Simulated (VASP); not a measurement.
Wanted: the native input for a VASP 6.6.1 run.

```
Task                   : single point
Functional             : LDA
Potentials or basis    : VASP PAW LDA potentials, release 64 (Hf_pv)
Cutoff                 : 500 eV
k mesh                 : 16 × 16 × 9
Occupations            : fermi-dirac, width 0.1 eV
Spin                   : no spin polarisation
Dipole correction      : no
Further INCAR settings : ALGO = Normal; EDIFF = 1e-06; NBANDS = 17
```

The structure of Hf lies in POSCAR:

```
Hf
1.0
    2.8390814553      0.0000000000      0.0000000000
   -1.4195407276      2.4587166637      0.0000000000
    0.0000000000      0.0000000000      4.6546209961
Hf
2
Direct
    0.3333333333      0.6666666667      0.2500000000
    0.6666666667      0.3333333333      0.7500000000
```

The input as run:

INCAR

```
ALGO     = Normal         # electronic algorithm
EDIFF    = 1E-6           # SCF threshold, eV
ENCUT    = 500            # plane-wave cutoff, eV
GGA      = CA             # functional
GGA_COMPAT= F            
ISIF     = 2              # what is computed and relaxed
ISMEAR   = -1             # smearing method
LASPH    = T              # aspherical terms in the spheres
LCHARG   = F              # write CHGCAR
LREAL    = F              # projectors in reciprocal space
LWAVE    = F              # write WAVECAR
NBANDS   = 17             # bands
NELM     = 120            # most SCF steps
PREC     = Accurate       # precision mode
SIGMA    = 0.1            # smearing width, eV
```

KPOINTS

```
k-points
0
Gamma
  16 16 9
```

Potentials or basis: VASP PAW LDA potentials, release 64 (Hf_pv).

The run is started by

```console
$ cat potpaw_LDA.64/Hf_pv/POTCAR > POTCAR
$ mpirun -np 1 vasp_std > vasp.out
```

It gave:

| Property | Result |
| --- | --- |
| Pressure | 45.0 GPa |
| Band gap on the k mesh | zero (bands 10 and 11 overlap by 1.83 eV) |

Caveat: the cell stands under pressure; spin-orbit coupling is left out, which moves the levels of the heavy elements.

It took 34 s on 1 thread of Intel(R) Xeon(R) Processor (Emerald Rapids) (shared host), peak memory 0.19 GiB.
